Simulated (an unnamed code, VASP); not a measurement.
## Ti in VASP and in the unnamed code

```
Ti
1.0
     2.86304    0.00000    0.00000
    -1.43152    2.47947    0.00000
     0.00000    0.00000    4.53967
Ti
2
Direct
  0.33333 0.66667 0.25000
  0.66667 0.33333 0.75000
```

Alike in both runs: functional LDA; k mesh 12 × 12 × 7; occupations fermi-dirac, width 0.05 eV; collinear spin.

The unnamed code relaxed the structure, and its values are those at the end. VASP's run is a single point on that final structure, the one shown.

|  | VASP | unnamed code |
| --- | --- | --- |
| version | VASP 6.6.1 | unnamed code |
| potentials or method | VASP PAW LDA potentials, release 64 (Ti_sv), cutoff 520 eV | plane waves (420 eV) with PAW, scalar-relativistic |
| valence electrons in the cell | 24 | 24 |

```csv
,VASP,unnamed code,unnamed code less VASP
pressure (GPa),-0.2,0.0,+0.17
net moment per atom (μB),0.00,0.00,0.000
```

LDA's correlation is that of Perdew and Zunger in VASP and of Perdew and Wang (1992) in the unnamed code. The unnamed code's warnings: seeded moment not kept.
